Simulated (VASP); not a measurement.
GaAs, 2 atoms in the cell. The structure is cubic, space group F-43m (No. 216). Conventional cell: a = 5.650 Å, b = 5.650 Å, c = 5.650 Å, α = 90.00°, β = 90.00°, γ = 90.00°. Ga (site symmetry -43m) has 4 As at 2.45 Å within 3.2 Å. Within 3.2 Å of As (site symmetry -43m) lie 4 Ga at 2.45 Å. 

- Program: VASP 6.6.1
- Task: single point
- Functional: PBE
- Potentials or basis: VASP PAW PBE potentials, release 64 (Ga_d, As)
- Cutoff: 400 eV
- k mesh: 4 × 4 × 4
- Occupations: fermi-dirac, width 0.02 eV
- Spin: no spin polarisation
- Dipole correction: no
- k mesh for the DOS: 6 × 6 × 6
- Occupations for the DOS: tetrahedron
- Further INCAR settings: ALGO = Normal; EDIFF = 1e-06

Potentials or basis: VASP PAW PBE potentials, release 64 (Ga_d, As).

Launch:

```bash
$ cat potpaw_PBE.64/Ga_d/POTCAR potpaw_PBE.64/As/POTCAR > POTCAR
$ cp INCAR.step1 INCAR
$ cp KPOINTS.step1 KPOINTS
$ mpirun -np 1 vasp_std > vasp.out
$ cp INCAR.step2 INCAR
$ cp KPOINTS.step2 KPOINTS
$ mpirun -np 1 vasp_std > vasp.out
```

Hardware: 1 thread of AMD EPYC 7R13 Processor (Zen 3), on a shared host.

**Question.** Estimate the wall time of this run.

**Answer.** It took 11 s on 1 thread of AMD EPYC 7R13 Processor (Zen 3) (shared host), peak memory 0.12 GiB. Counts: k points 16.
